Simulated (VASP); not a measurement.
# Sr (Fd-3m) in VASP: single point with PBE

Aim: the single point of Sr with PBE.

All numbers are computed with VASP 6.6.1; they aren't measurements. Logs are shortened: lines on timing, memory, paths and dates and some standing lists are left out, and cuts for length are marked.

**1. The cell of the first run**

It takes space group Fd-3m (No. 227, cubic). The conventional cell has a = 9.618 Å, b = 9.618 Å, c = 9.618 Å, α = 90.00°, β = 90.00°, γ = 90.00°. Within 5.5 Å of Sr (site symmetry -43m) lie 4 Sr at 4.16 Å.

This isn't the form of Sr at room conditions, which is fcc.

**2. Single point, PBE, non-collinear spin, zero start, spin-orbit coupling**

INCAR reads:

```
PREC = Accurate ; ENCUT = 520
EDIFF = 1E-6 ; ISMEAR = -1
SIGMA = 0.08 ; LREAL = F
LASPH = T ; NELM = 150
ALGO = Normal ; ISIF = 2
LWAVE = F ; LCHARG = F
LNONCOLLINEAR = T ; MAGMOM = 0 0 0 0 0 0
LORBIT = 11 ; LSORBIT = T
GGA_COMPAT = F ; LORBMOM = T
GGA = PE ; NBANDS = 32
KPAR = 4
```

KPOINTS reads:

```
regular mesh
0
Gamma
  11 11 11
```

POSCAR reads:

```
Sr
1.0
    0.0000000000      4.8091228212      4.8091228212
    4.8091228212      0.0000000000      4.8091228212
    4.8091228212      4.8091228212      0.0000000000
Sr
2
Direct
    0.0000000000      0.0000000000      0.0000000000
    0.2500000000      0.2500000000      0.2500000000
```

Potentials or basis: VASP PAW PBE potentials, release 64 (Sr_sv).

On the command line:

```
cat potpaw_PBE.64/Sr_sv/POTCAR > POTCAR
mpirun -np 4 vasp_ncl > vasp.out
```

OUTCAR:

```text
PREC = Accurate
   ENCUT = 520
   EDIFF = 1E-6
   ISMEAR = -1
   LREAL = F
   LASPH = T
   NELM = 150
   ISIF = 2
   LNONCOLLINEAR = T
   LORBIT = 11
   LSORBIT = T
   GGA = PE

 ion  position               nearest neighbor table
   1  0.000  0.000  0.000-   2 4.16   2 4.16   2 4.16   2 4.16
   2  0.250  0.250  0.250-   1 4.16   1 4.16   1 4.16   1 4.16

  LATTYP: Found a face centered cubic cell.
 ALAT       =     9.6182456424

  Lattice vectors:

 A1 = (   0.0000000000,   4.8091228212,   4.8091228212)
 A2 = (   4.8091228212,   0.0000000000,   4.8091228212)
 A3 = (   4.8091228212,   4.8091228212,   0.0000000000)

Analysis of symmetry for initial positions (statically):
=====================================================================
 Subroutine PRICEL returns:
 Original cell was already a primitive cell.

 Routine SETGRP: Setting up the symmetry group for a
 face centered cubic supercell.

 Subroutine GETGRP returns: Found 48 space group operations
 (whereof 24 operations were pure point group operations)
 out of a pool of 48 trial point group operations.

The static configuration has the point symmetry T_d .
 The point group associated with its full space group is O_h .

Analysis of symmetry for dynamics (positions and initial velocities):
=====================================================================
 Subroutine PRICEL returns:
 Original cell was already a primitive cell.

 Routine SETGRP: Setting up the symmetry group for a
 face centered cubic supercell.

 Subroutine GETGRP returns: Found 48 space group operations
 (whereof 24 operations were pure point group operations)
 out of a pool of 48 trial point group operations.

The dynamic configuration has the point symmetry T_d .
 The point group associated with its full space group is O_h .

Analysis of structural, dynamic, and magnetic symmetry:
=====================================================================
 Subroutine PRICEL returns:
 Original cell was already a primitive cell.

 Routine SETGRP: Setting up the symmetry group for a
 face centered cubic supercell.

 Subroutine GETGRP returns: Found 48 space group operations
 (whereof 24 operations were pure point group operations)
 out of a pool of 48 trial point group operations.

The overall configuration has the point symmetry T_d .
 The point group associated with its full space group is O_h .

 Subroutine INISYM returns: Found 48 space group operations
 (whereof 24 operations are pure point group operations),
 and found     1 'primitive' translations

----------------------------------------------------------------------------------------

                                     Primitive cell

  volume of cell :     222.4475

  direct lattice vectors                    reciprocal lattice vectors
     0.000000000  4.809122821  4.809122821    -0.103969064  0.103969064  0.103969064
     4.809122821  0.000000000  4.809122821     0.103969064 -0.103969064  0.103969064
     4.809122821  4.809122821  0.000000000     0.103969064  0.103969064 -0.103969064

  length of vectors
     6.801126717  6.801126717  6.801126717     0.180079702  0.180079702  0.180079702

  position of ions in fractional coordinates (direct lattice)
     0.000000000  0.000000000  0.000000000
     0.250000000  0.250000000  0.250000000

  ion indices of the primitive-cell ions
   primitive index   ion index
                 1           1
                 2           2

----------------------------------------------------------------------------------------

 KPOINTS: regular mesh

Automatic generation of k-mesh.
 Grid dimensions read from file:
 generate k-points for:   11   11   11

 Generating k-lattice:

  Cartesian coordinates                     Fractional coordinates (reciprocal lattice)
    -0.009451733  0.009451733  0.009451733     0.090909091  0.000000000  0.000000000
     0.009451733 -0.009451733  0.009451733     0.000000000  0.090909091  0.000000000
     0.009451733  0.009451733 -0.009451733     0.000000000  0.000000000  0.090909091

  Length of vectors
     0.016370882  0.016370882  0.016370882

  Shift w.r.t. Gamma in fractional coordinates (k-lattice)
     0.000000000  0.000000000  0.000000000

 Subroutine IBZKPT returns following result:
 ===========================================

 Found     56 irreducible k-points:

 Following reciprocal coordinates:
            Coordinates               Weight
  0.000000  0.000000  0.000000      1.000000
  0.090909  0.000000  0.000000      8.000000
  0.181818  0.000000  0.000000      8.000000
  0.272727  0.000000  0.000000      8.000000
  0.363636  0.000000  0.000000      8.000000
[... 37 lines left out ...]
   NELM   =    150;   NELMIN=  2; NELMDL= -5     # of ELM steps
   EDIFF  = 0.1E-05   stopping-criterion for ELM
   LREAL  =      F    real-space projection
[... 7 lines left out ...]
   TEBEG  =    0.0;   TEEND  =   0.0 temperature during run
   PSTRESS=    0.0 pullay stress
   NELECT =      20.0000    total number of electrons
   NUPDOWN=      -1.0000    fix difference up-down
   EMIN   =  10.00;   EMAX   =-10.00  energy-range for DOS
   EFERMI =   0.00;   METHOD = LEGACY
   ISMEAR =    -1;   SIGMA  =   0.08  broadening in eV -4-tet -1-fermi 0-gaus
   EFERMI_NEDOS =   21; number of points for ismear=-14 and -15
   IALGO  =     38    algorithm
   IMIX   =      4    mixing-type and parameters
     AMIX     =   0.40;   BMIX     =  1.00
     AMIX_MAG =   1.60;   BMIX_MAG =  1.00
  volume/ion in A,a.u.               =     111.22       750.58
  Fermi-wavevector in a.u.,A,eV,Ry     =   0.733402  1.385929  7.318288  0.537879
  Thomas-Fermi vector in A             =   1.826102
   LORBIT       =     11    0 simple, 1 ext, 2 COOP (PROOUT), +10 PAW based schemes
   GGA     = PE    functional components
   LHFCALC =     F    Hartree Fock is set to
   AEXX    =    0.0000 exact exchange contribution
   IVDW    =     0    specifies the selected vdW correction
   LEPSILON=     F    determine dielectric tensor
   LRPA    =     F    only Hartree local field effects (RPA)
  energy-cutoff  :      520.00
  volume of cell :      222.45
 maximum number of plane-waves:     12028
 NGX is ok and might be reduce to    54
   NGX = 25   NGY = 25   NGZ = 25

 number of electron      20.0000000 magnetization      -0.0000000     -0.0000000      0.0000000

 number of electron      20.0000000 magnetization       0.0000000      0.0000000     -0.0000000

 number of electron      20.0000000 magnetization       0.0000000      0.0000000      0.0000000

 Free energy of the ion-electron system (eV)
  ---------------------------------------------------
  ext. energy  EPLUGINS =         0.00000000
  ---------------------------------------------------
  free energy    TOTEN  =        -1.57559330 eV

  energy without entropy =       -1.50330919  energy(sigma->0) =       -1.53945125

 E-fermi :  -0.3111     XC(G=0):  -5.2931

 val. band max:       -0.3213980412   @ k =   0.3636   0.2727   0.0909
 cond. band min:      -0.3067115414   @ k =  -0.3636   0.2727   0.0000
 fundamental gap:      0.0146864998
 Fermi energy:        -0.3110554277

 k-point     1 :       0.0000    0.0000    0.0000
  band No.  band energies     occupation
      1     -37.9649      1.00000
      2     -37.9649      1.00000
      3     -37.9524      1.00000
      4     -37.9524      1.00000
      5     -20.7108      1.00000
      6     -20.7108      1.00000
[... 829 lines left out ...]
     31       1.1362      0.00000
     32       1.1369      0.00000

 [... further k-points ...]

------------------------ aborting loop because EDIFF is reached ----------------------------------------

  FORCE on cell =-STRESS in cart. coord.  units (eV):
  Direction    XX          YY          ZZ          XY          YZ          ZX
  --------------------------------------------------------------------------------------
  -------------------------------------------------------------------------------------
  Total        0.0081803      0.0081803      0.0081803      0.0000000      0.0000000     -0.0000000
  in kB        0.0589186      0.0589186      0.0589186      0.0000000      0.0000000     -0.0000000
  external PRESSURE =       0.0589186 kB  Pullay stress =       0.0000000 kB

 VOLUME and BASIS-vectors are now :
 -----------------------------------------------------------------------------
  energy-cutoff  :      520.00
  volume of cell :      222.45
      direct lattice vectors                 reciprocal lattice vectors
     0.000000000  4.809122821  4.809122821    -0.103969064  0.103969064  0.103969064
     4.809122821  0.000000000  4.809122821     0.103969064 -0.103969064  0.103969064
     4.809122821  4.809122821  0.000000000     0.103969064  0.103969064 -0.103969064

 POSITION                                       TOTAL-FORCE (eV/Angst)
 -----------------------------------------------------------------------------------
      0.00000      0.00000      0.00000         0.000000      0.000000     -0.000000
      2.40456      2.40456      2.40456        -0.000000     -0.000000      0.000000
 -----------------------------------------------------------------------------------
    total drift:                                0.000000     -0.000000     -0.000000

  FREE ENERGIE OF THE ION-ELECTRON SYSTEM (eV)
  ---------------------------------------------------
  free  energy   TOTEN  =        -1.5755933033 eV

  energy  without entropy=       -1.5033091892  energy(sigma->0) =       -1.53945125

 orbital moment (x)

 # of ion     p       d       tot
 ----------------------------------------
  1         0.000  -0.000   0.000
  2         0.000   0.000   0.000
 ----------------------------------------
            0.000   0.000   0.000

 orbital moment (y)

 # of ion     p       d       tot
 ----------------------------------------
  1        -0.000  -0.000  -0.000
  2        -0.000  -0.000  -0.000
 ----------------------------------------
           -0.000  -0.000  -0.000

 orbital moment (z)

 # of ion     p       d       tot
 ----------------------------------------
  1         0.000   0.000   0.000
  2         0.000  -0.000  -0.000
 ----------------------------------------
            0.000  -0.000  -0.000

 Spin-Orbit-Coupling matrix elements

 Ion:    1  E_soc:     -0.1771570
 l=   1
     0.0000000    -0.0295146    -0.0295146
    -0.0295146     0.0000000    -0.0295146
    -0.0295146    -0.0295146     0.0000000
 l=   2
     0.0000000    -0.0000007     0.0000000    -0.0000007    -0.0000109
    -0.0000007     0.0000000    -0.0000082    -0.0000007    -0.0000027
     0.0000000    -0.0000082     0.0000000    -0.0000082     0.0000000
    -0.0000007    -0.0000007    -0.0000082     0.0000000    -0.0000027
    -0.0000109    -0.0000027     0.0000000    -0.0000027     0.0000000
 l=   3
     0.0000000     0.0000000     0.0000000     0.0000000     0.0000000     0.0000000     0.0000000
     0.0000000     0.0000000     0.0000000     0.0000000     0.0000000     0.0000000     0.0000000
     0.0000000     0.0000000     0.0000000     0.0000000     0.0000000     0.0000000     0.0000000
     0.0000000     0.0000000     0.0000000     0.0000000     0.0000000     0.0000000     0.0000000
     0.0000000     0.0000000     0.0000000     0.0000000     0.0000000     0.0000000     0.0000000
     0.0000000     0.0000000     0.0000000     0.0000000     0.0000000     0.0000000     0.0000000
     0.0000000     0.0000000     0.0000000     0.0000000     0.0000000     0.0000000     0.0000000

 Ion:    2  E_soc:     -0.1771570
 l=   1
     0.0000000    -0.0295146    -0.0295146
    -0.0295146     0.0000000    -0.0295146
    -0.0295146    -0.0295146     0.0000000
 l=   2
     0.0000000    -0.0000007     0.0000000    -0.0000007    -0.0000109
    -0.0000007     0.0000000    -0.0000082    -0.0000007    -0.0000027
     0.0000000    -0.0000082     0.0000000    -0.0000082     0.0000000
    -0.0000007    -0.0000007    -0.0000082     0.0000000    -0.0000027
    -0.0000109    -0.0000027     0.0000000    -0.0000027     0.0000000
 l=   3
     0.0000000     0.0000000     0.0000000     0.0000000     0.0000000     0.0000000     0.0000000
     0.0000000     0.0000000     0.0000000     0.0000000     0.0000000     0.0000000     0.0000000
     0.0000000     0.0000000     0.0000000     0.0000000     0.0000000     0.0000000     0.0000000
     0.0000000     0.0000000     0.0000000     0.0000000     0.0000000     0.0000000     0.0000000
     0.0000000     0.0000000     0.0000000     0.0000000     0.0000000     0.0000000     0.0000000
     0.0000000     0.0000000     0.0000000     0.0000000     0.0000000     0.0000000     0.0000000
     0.0000000     0.0000000     0.0000000     0.0000000     0.0000000     0.0000000     0.0000000

 total charge

# of ion       s       p       d       tot
------------------------------------------
    1        2.095   5.703   0.061   7.860
    2        2.095   5.703   0.061   7.860
--------------------------------------------------
tot          4.191  11.407   0.122  15.719

 magnetization (x)

# of ion       s       p       d       tot
------------------------------------------
    1       -0.000   0.000   0.000   0.000
    2       -0.000  -0.000   0.000  -0.000
--------------------------------------------------
tot         -0.000  -0.000   0.000  -0.000

 magnetization (y)

# of ion       s       p       d       tot
------------------------------------------
    1        0.000   0.000   0.000   0.000
    2        0.000  -0.000  -0.000  -0.000
--------------------------------------------------
tot          0.000  -0.000  -0.000  -0.000

 magnetization (z)

# of ion       s       p       d       tot
------------------------------------------
    1       -0.000   0.000  -0.000   0.000
    2       -0.000   0.000  -0.000   0.000
--------------------------------------------------
tot         -0.000   0.000  -0.000   0.000
```

Wall time 5.2 min (4 MPI ranks of Intel Xeon Platinum 8488C (Sapphire Rapids), shared host); peak memory 1.3 GiB.

Results:

```yaml
Free_energy: -1.5756 eV
Pressure: 0.0 GPa
Net_moment: 0.00 μB per cell
Valence_electrons_inside_the_program's_atomic_spheres: Sr 7.86
```

Moments on the atoms (μB; x, y, z):
```
Sr  0.00 0.00 0.00
Sr  0.00 0.00 0.00
```
